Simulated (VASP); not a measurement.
# CSe2 (Cmce) in VASP: further runs

CSe2 is run at these levels: r2SCAN; tasks: single point.

Everything below comes from runs of VASP 6.6.1. Logs are shortened: lines on timing, memory, paths and dates and some standing lists are left out, and cuts for length are marked.

## Step 1: The cell of the first run

The structure is orthorhombic, space group Cmce (No. 64). Conventional cell: a = 6.257 Å, b = 5.609 Å, c = 8.698 Å, α = 90.00°, β = 90.00°, γ = 90.00°. Within 2.2 Å of Se (site symmetry m) lie 1 C at 1.69 Å. Within 2.2 Å of C (site symmetry 2/m) lie 2 Se at 1.69 Å.

## Step 2: Single point, r2SCAN

POSCAR reads:

```
CSe2
1.0
    3.1282620008     -2.8045199418      0.0000000000
    3.1282620008      2.8045199418      0.0000000000
    0.0000000000      0.0000000000      8.6982965903
Se C
4 2
Direct
    0.2254991916      0.7745008084      0.8709219809
    0.7745008084      0.2254991916      0.1290780191
    0.2745008084      0.7254991916      0.3709219809
    0.7254991916      0.2745008084      0.6290780191
    0.0000000000      0.0000000000      0.0000000000
    0.5000000000      0.5000000000      0.5000000000
```

INCAR.step1 reads:

```
ALGO = Normal ; EDIFF = 1E-4
ENCUT = 520 ; GGA = PE
ISMEAR = -1 ; LASPH = T
LCHARG = F ; LREAL = F
LWAVE = T ; NBANDS = 25
NELM = 80 ; PREC = Accurate
SIGMA = 0.05
```

INCAR.step2 reads:

```
ALGO = Normal ; EDIFF = 1E-6
ENCUT = 520 ; ISIF = 2
ISMEAR = -1 ; ISTART = 1
LASPH = T ; LCHARG = F
LMIXTAU = T ; LREAL = F
LWAVE = F ; METAGGA = R2SCAN
NBANDS = 25 ; NELM = 80
PREC = Accurate ; SIGMA = 0.05
```

KPOINTS reads:

```
k-points
0
Gamma
  6 6 3
```

Potentials or basis: VASP PAW PBE potentials, release 64 (Se, C).

Run with:

```bash
cat potpaw_PBE.64/Se/POTCAR potpaw_PBE.64/C/POTCAR > POTCAR
cp INCAR.step1 INCAR
mpirun -np 1 vasp_std > vasp.out
cp INCAR.step2 INCAR
mpirun -np 1 vasp_std > vasp.out
```

OUTCAR:

```text
EDIFF = 1E-6
   ENCUT = 520
   ISIF = 2
   ISMEAR = -1
   ISTART = 1
   LASPH = T
   LREAL = F
   METAGGA = R2SCAN
   NELM = 80
   PREC = Accurate

 ion  position               nearest neighbor table
   1  0.225  0.775  0.871-   5 1.69
   2  0.775  0.225  0.129-   5 1.69
   3  0.275  0.725  0.371-   6 1.69
   4  0.725  0.275  0.629-   6 1.69
   5  0.000  0.000  0.000-   1 1.69   2 1.69
   6  0.500  0.500  0.500-   3 1.69   4 1.69

  LATTYP: Found a base centered orthorhombic cell.
 ALAT       =     5.6090398836
 B/A-ratio  =     1.1154358199
 C/A-ratio  =     1.5507639045

  Lattice vectors:

 A1 = (  -3.1282620008,  -2.8045199418,   0.0000000000)
 A2 = (   3.1282620008,  -2.8045199418,   0.0000000000)
 A3 = (   0.0000000000,   0.0000000000,   8.6982965903)

Analysis of symmetry for initial positions (statically):
=====================================================================
 Subroutine PRICEL returns:
 Original cell was already a primitive cell.

 Routine SETGRP: Setting up the symmetry group for a
 base centered orthorhombic supercell.

 Subroutine GETGRP returns: Found  8 space group operations
 (whereof  4 operations were pure point group operations)
 out of a pool of  8 trial point group operations.

The static configuration has the point symmetry C_2h.
 The point group associated with its full space group is D_2h.

Analysis of symmetry for dynamics (positions and initial velocities):
=====================================================================
 Subroutine PRICEL returns:
 Original cell was already a primitive cell.

 Routine SETGRP: Setting up the symmetry group for a
 base centered orthorhombic supercell.

 Subroutine GETGRP returns: Found  8 space group operations
 (whereof  4 operations were pure point group operations)
 out of a pool of  8 trial point group operations.

The dynamic configuration has the point symmetry C_2h.
 The point group associated with its full space group is D_2h.

 Subroutine INISYM returns: Found  8 space group operations
 (whereof  4 operations are pure point group operations),
 and found     1 'primitive' translations

----------------------------------------------------------------------------------------

                                     Primitive cell

  volume of cell :     152.6251

  direct lattice vectors                    reciprocal lattice vectors
     3.128262001 -2.804519942  0.000000000     0.159833160 -0.178283632  0.000000000
     3.128262001  2.804519942  0.000000000     0.159833160  0.178283632  0.000000000
     0.000000000  0.000000000  8.698296590     0.000000000  0.000000000  0.114965038

  length of vectors
     4.201351598  4.201351598  8.698296590     0.239440373  0.239440373  0.114965038

  position of ions in fractional coordinates (direct lattice)
     0.225499192  0.774500808  0.870921981
     0.774500808  0.225499192  0.129078019
     0.274500808  0.725499192  0.370921981
     0.725499192  0.274500808  0.629078019
     0.000000000  0.000000000  0.000000000
     0.500000000  0.500000000  0.500000000

  ion indices of the primitive-cell ions
   primitive index   ion index
                 1           1
                 2           2
                 3           3
                 4           4
                 5           5
                 6           6

----------------------------------------------------------------------------------------

 KPOINTS: k-points

Automatic generation of k-mesh.
 Grid dimensions read from file:
 generate k-points for:    6    6    3

 Generating k-lattice:

  Cartesian coordinates                     Fractional coordinates (reciprocal lattice)
     0.026638860 -0.029713939  0.000000000     0.166666667 -0.000000000  0.000000000
     0.026638860  0.029713939  0.000000000    -0.000000000  0.166666667  0.000000000
     0.000000000  0.000000000  0.038321679     0.000000000  0.000000000  0.333333333

  Length of vectors
     0.039906729  0.039906729  0.038321679

  Shift w.r.t. Gamma in fractional coordinates (k-lattice)
     0.000000000  0.000000000  0.000000000

 Subroutine IBZKPT returns following result:
 ===========================================

 Found     26 irreducible k-points:

 Following reciprocal coordinates:
            Coordinates               Weight
  0.000000  0.000000  0.000000      1.000000
  0.166667  0.000000  0.000000      4.000000
  0.333333  0.000000  0.000000      4.000000
  0.500000 -0.000000  0.000000      2.000000
  0.166667  0.166667  0.000000      2.000000
  0.333333  0.166667  0.000000      4.000000
[... 16 lines left out ...]
  0.333333  0.333333  0.333333      4.000000
  0.500000  0.333333  0.333333      8.000000
 [... further k-points ...]
   k-points           NKPTS =     26   k-points in BZ     NKDIM =     26   number of bands    NBANDS=     25
   number of dos      NEDOS =    301   number of ions     NIONS =      6
   total plane-waves  NPLWV =  71680
   dimension x,y,z NGX =    32 NGY =   32 NGZ =   70
   dimension x,y,z NGXF=    64 NGYF=   64 NGZF=  140
   ions per type =               4   2
   NGX,Y,Z   is equivalent  to a cutoff of  12.66, 12.66, 13.38 a.u.
   NGXF,Y,Z  is equivalent  to a cutoff of  25.32, 25.32, 26.76 a.u.
 SYSTEM =  unknown system
   PREC   = accura    normal or accurate (medium, high low for compatibility)
   ISTART =      1    job   : 0-new  1-cont  2-samecut
   ICHARG =      0    charge: 1-file 2-atom 10-const
   ISPIN  =      1    spin polarized calculation?
   LNONCOLLINEAR =      F non collinear calculations
   LSORBIT =      F    spin-orbit coupling
   LASPH  =      T    aspherical Exc in radial PAW
   ENCUT  =  520.0 eV  38.22 Ry    6.18 a.u.   7.81  7.81 16.17*2*pi/ulx,y,z
   NELM   =     80;   NELMIN=  2; NELMDL=  0     # of ELM steps
   EDIFF  = 0.1E-05   stopping-criterion for ELM
   LREAL  =      F    real-space projection
   EDIFFG = 0.1E-04   stopping-criterion for IOM
   NSW    =      0    number of steps for IOM
   IBRION =     -1    ionic relax: 0-MD 1-quasi-New 2-CG
   NFREE  =      0    steps in history (QN), initial steepest desc. (CG)
   ISIF   =      2    stress and relaxation
   ISYM   =      2    0-nonsym 1-usesym 2-fastsym
   POTIM  = 0.5000    time-step for ionic-motion
   TEBEG  =    0.0;   TEEND  =   0.0 temperature during run
   PSTRESS=    0.0 pullay stress
   NELECT =      32.0000    total number of electrons
   NUPDOWN=      -1.0000    fix difference up-down
   EMIN   =  10.00;   EMAX   =-10.00  energy-range for DOS
   EFERMI =   0.00;   METHOD = LEGACY
   ISMEAR =    -1;   SIGMA  =   0.05  broadening in eV -4-tet -1-fermi 0-gaus
   EFERMI_NEDOS =   21; number of points for ismear=-14 and -15
   IALGO  =     38    algorithm
   IMIX   =      4    mixing-type and parameters
     AMIX     =   0.40;   BMIX     =  1.00
     AMIX_MAG =   1.60;   BMIX_MAG =  1.00
  volume/ion in A,a.u.               =      25.44       171.66
  Fermi-wavevector in a.u.,A,eV,Ry     =   0.972560  1.837871 12.869371  0.945872
  Thomas-Fermi vector in A             =   2.102868
   LORBIT       =      0    0 simple, 1 ext, 2 COOP (PROOUT), +10 PAW based schemes
   METAGGA = R2SCAN    functional components
   LHFCALC =     F    Hartree Fock is set to
   AEXX    =    0.0000 exact exchange contribution
   IVDW    =     0    specifies the selected vdW correction
   LEPSILON=     F    determine dielectric tensor
   LRPA    =     F    only Hartree local field effects (RPA)
 non-spin polarized calculation
  energy-cutoff  :      520.00
  volume of cell :      152.63
 maximum number of plane-waves:      4125
   NGX = 15   NGY = 15   NGZ = 33

 number of electron      31.9999996 magnetization

 Free energy of the ion-electron system (eV)
  ---------------------------------------------------
  ext. energy  EPLUGINS =         0.00000000
  ---------------------------------------------------
  free energy    TOTEN  =       -72.98226793 eV

  energy without entropy =      -72.98226793  energy(sigma->0) =      -72.98226793

 E-fermi :   1.6468     XC(G=0):  -8.6969

 val. band max:        0.8039927123   @ k =   0.5000   0.5000   0.0000
 cond. band min:       2.4829427350   @ k =   0.0000   0.0000   0.0000
 fundamental gap:      1.6789500227
 Fermi energy:         1.6468313540

 k-point     1 :       0.0000    0.0000    0.0000
  band No.  band energies     occupation
      1     -15.5339      2.00000
      2     -15.2420      2.00000
      3     -13.2892      2.00000
      4     -12.8296      2.00000
      5      -7.2569      2.00000
      6      -6.6354      2.00000
[... 17 lines left out ...]
     24       8.6853      0.00000
     25       9.0695      0.00000

 k-point     2 :       0.1667    0.0000    0.0000
  band No.  band energies     occupation
      1     -15.4697      2.00000
      2     -15.2109      2.00000
      3     -13.2760      2.00000
      4     -12.8875      2.00000
      5      -7.2642      2.00000
      6      -6.6756      2.00000
[... 17 lines left out ...]
     24       8.2027      0.00000
     25       9.3199      0.00000

 k-point     3 :       0.3333    0.0000    0.0000
  band No.  band energies     occupation
      1     -15.3174      2.00000
      2     -15.1600      2.00000
      3     -13.2401      2.00000
      4     -13.0285      2.00000
      5      -7.2240      2.00000
      6      -6.8171      2.00000
[... 17 lines left out ...]
     24       8.5309      0.00000
     25       9.0440      0.00000

 k-point     4 :       0.5000   -0.0000    0.0000
  band No.  band energies     occupation
      1     -15.1842      2.00000
      2     -15.1842      2.00000
      3     -13.1650      2.00000
      4     -13.1650      2.00000
      5      -7.0502      2.00000
      6      -7.0502      2.00000
[... 17 lines left out ...]
     24       8.1459      0.00000
     25       9.3300      0.00000

 k-point     5 :       0.1667    0.1667    0.0000
  band No.  band energies     occupation
      1     -15.4369      2.00000
      2     -15.1802      2.00000
      3     -13.2533      2.00000
      4     -12.8875      2.00000
      5      -7.2375      2.00000
      6      -6.8087      2.00000
[... 17 lines left out ...]
     24       8.5553      0.00000
     25       8.9441      0.00000

 k-point     6 :       0.3333    0.1667    0.0000
  band No.  band energies     occupation
      1     -15.3124      2.00000
      2     -15.1208      2.00000
      3     -13.2183      2.00000
      4     -12.9862      2.00000
      5      -7.1981      2.00000
      6      -6.9531      2.00000
[... 17 lines left out ...]
     24       8.6263      0.00000
     25       8.8284      0.00000
[... 393 lines left out ...]
 k-point    21 :      -0.3333    0.1667    0.3333
  band No.  band energies     occupation
      1     -15.2108      2.00000
      2     -15.1689      2.00000
      3     -13.1911      2.00000
      4     -13.1225      2.00000
      5      -7.1066      2.00000
      6      -6.8959      2.00000
[... 17 lines left out ...]
     24       8.8110      0.00000
     25       8.9425      0.00000

 k-point    22 :      -0.1667    0.1667    0.3333
  band No.  band energies     occupation
      1     -15.3383      2.00000
      2     -15.2386      2.00000
      3     -13.1912      2.00000
      4     -13.0430      2.00000
      5      -7.1396      2.00000
      6      -6.8294      2.00000
[... 17 lines left out ...]
     24       8.9513      0.00000
     25       9.2324      0.00000

 k-point    23 :       0.3333    0.3333    0.3333
  band No.  band energies     occupation
      1     -15.1916      2.00000
      2     -15.1022      2.00000
      3     -13.1339      2.00000
      4     -13.0426      2.00000
      5      -7.1711      2.00000
      6      -7.1527      2.00000
[... 17 lines left out ...]
     24       8.2695      0.00000
     25       9.5320      0.00000

 k-point    24 :       0.5000    0.3333    0.3333
  band No.  band energies     occupation
      1     -15.1206      2.00000
      2     -15.0622      2.00000
      3     -13.1378      2.00000
      4     -13.0969      2.00000
      5      -7.1809      2.00000
      6      -7.1125      2.00000
[... 17 lines left out ...]
     24       8.4670      0.00000
     25       9.8219      0.00000

 [... further k-points ...]

------------------------ aborting loop because EDIFF is reached ----------------------------------------

  FORCE on cell =-STRESS in cart. coord.  units (eV):
  Direction    XX          YY          ZZ          XY          YZ          ZX
  --------------------------------------------------------------------------------------
  -------------------------------------------------------------------------------------
  Total        1.8960356      2.3835235      2.2978318      0.0000000      0.0000000      0.0000000
  in kB       19.9035809     25.0209707     24.1214247      0.0000000      0.0000000      0.0000000
  external PRESSURE =      23.0153255 kB  Pullay stress =       0.0000000 kB

 VOLUME and BASIS-vectors are now :
 -----------------------------------------------------------------------------
  energy-cutoff  :      520.00
  volume of cell :      152.63
      direct lattice vectors                 reciprocal lattice vectors
     3.128262001 -2.804519942  0.000000000     0.159833160 -0.178283632  0.000000000
     3.128262001  2.804519942  0.000000000     0.159833160  0.178283632  0.000000000
     0.000000000  0.000000000  8.698296590     0.000000000  0.000000000  0.114965038

 POSITION                                       TOTAL-FORCE (eV/Angst)
 -----------------------------------------------------------------------------------
      3.12826      1.53969      7.57554         0.000000     -0.097887     -0.087701
      3.12826     -1.53969      1.12276         0.000000      0.097887      0.087701
      3.12826      1.26483      3.22639         0.000000      0.097887     -0.087701
      3.12826     -1.26483      5.47191         0.000000     -0.097887      0.087701
      0.00000      0.00000      0.00000         0.000000     -0.000000      0.000000
      3.12826      0.00000      4.34915         0.000000     -0.000000      0.000000
 -----------------------------------------------------------------------------------
    total drift:                                0.000000     -0.000000      0.000000

  FREE ENERGIE OF THE ION-ELECTRON SYSTEM (eV)
  ---------------------------------------------------
  free  energy   TOTEN  =       -72.9822679302 eV

  energy  without entropy=      -72.9822679280  energy(sigma->0) =      -72.98226793
```

Wall time 2.6 min (1 thread of Intel Xeon 6975P-C (Granite Rapids), shared host); peak memory 0.32 GiB.

What came out:

```yaml
Free_energy: -72.9823 eV
Pressure: 2.3 GPa
Largest_force: 0.131 eV/Å
Band_gap_on_the_k_mesh: 1.68 eV (least direct gap 1.96 eV)
```

Forces in eV/Å, atoms in the order of the input:
```
Se   0.000 -0.098 -0.088
Se   0.000  0.098  0.088
Se   0.000  0.098 -0.088
Se   0.000 -0.098  0.088
C    0.000  0.000  0.000
C    0.000  0.000  0.000
```

Caveat: the PAW data sets were made with another functional, which shifts forces and pressure a little.

## Step 3: Single point, r2SCAN

This run uses another cell than the first one, of 31.45 Å³/atom.

POSCAR reads:

```
CSe2
1.0
    3.4329887782     -2.9915887224      0.0000000000
    3.4329887782      2.9915887224      0.0000000000
    0.0000000000      0.0000000000      9.1869810851
Se C
4 2
Direct
    0.2098235605      0.7901764395      0.8763641356
    0.7901764395      0.2098235605      0.1236358644
    0.2901764395      0.7098235605      0.3763641356
    0.7098235605      0.2901764395      0.6236358644
    0.0000000000      0.0000000000      0.0000000000
    0.5000000000      0.5000000000      0.5000000000
```

INCAR.step1 reads:

```
SYSTEM = CSe2
ALGO = Normal
EDIFF = 1E-4
ENCUT = 520
GGA = PE
ISMEAR = -1
LASPH = .True.
LCHARG = .False.
LREAL = .False.
LWAVE = .True.
NBANDS = 25
NELM = 100
PREC = Accurate
SIGMA = 0.05
```

INCAR.step2 reads:

```
SYSTEM = CSe2
ALGO = Normal
EDIFF = 1E-7
ENCUT = 520
ISIF = 2
ISMEAR = -1
ISTART = 1
LASPH = .True.
LCHARG = .False.
LMIXTAU = .True.
LREAL = .False.
LWAVE = .False.
METAGGA = R2SCAN
NBANDS = 25
NELM = 100
PREC = Accurate
SIGMA = 0.05
```

KPOINTS reads:

```
k-points
0
Gamma
  6 6 3
  0 0 0
```

Potentials or basis: VASP PAW PBE potentials, release 64 (Se, C).

Run with:

```bash
cat potpaw_PBE.64/Se/POTCAR potpaw_PBE.64/C/POTCAR > POTCAR
cp INCAR.step1 INCAR
mpirun -np 1 vasp_std > vasp.out
cp INCAR.step2 INCAR
mpirun -np 1 vasp_std > vasp.out
```

It took 3.7 min on 1 thread of Intel Xeon 6975P-C (Granite Rapids), shared host; peak memory 0.37 GiB.

It converged, with:

* Free energy: -73.1582 eV
* Pressure: 0.2 GPa
* Largest force: 0.124 eV/Å
* Band gap on the k mesh: 2.41 eV (least direct gap 2.57 eV)

Forces on the atoms (eV/Å):
```
Se   0.000 -0.092 -0.083
Se   0.000  0.092  0.083
Se   0.000  0.092 -0.083
Se   0.000 -0.092  0.083
C    0.000  0.000  0.000
C    0.000  0.000  0.000
```

Stress tensor (GPa, compression positive):
```
0.00 0.00 0.00
0.00 0.39 0.00
0.00 0.00 0.30
```

Levels at points of the mesh, in eV from the valence-band top:
| k point | band 13 | band 14 | band 15 | band 16 | band 17 | band 18 | band 19 | band 20 |
| --- | --- | --- | --- | --- | --- | --- | --- | --- |
| (0.00, 0.00, 0.00) | -1.21 | -0.96 | -0.87 | -0.47 | 2.41 | 2.70 | 3.15 | 3.57 |
| (0.50, 0.00, 0.00) | -0.77 | -0.77 | -0.38 | -0.38 | 2.69 | 2.69 | 3.06 | 3.06 |
| (0.50, 0.50, 0.00) | -1.44 | -1.21 | -0.62 | 0.00 | 2.57 | 2.69 | 3.78 | 3.85 |

Caveat: the PAW data sets were made with another functional, which shifts forces and pressure a little. A k mesh can miss the band edges.
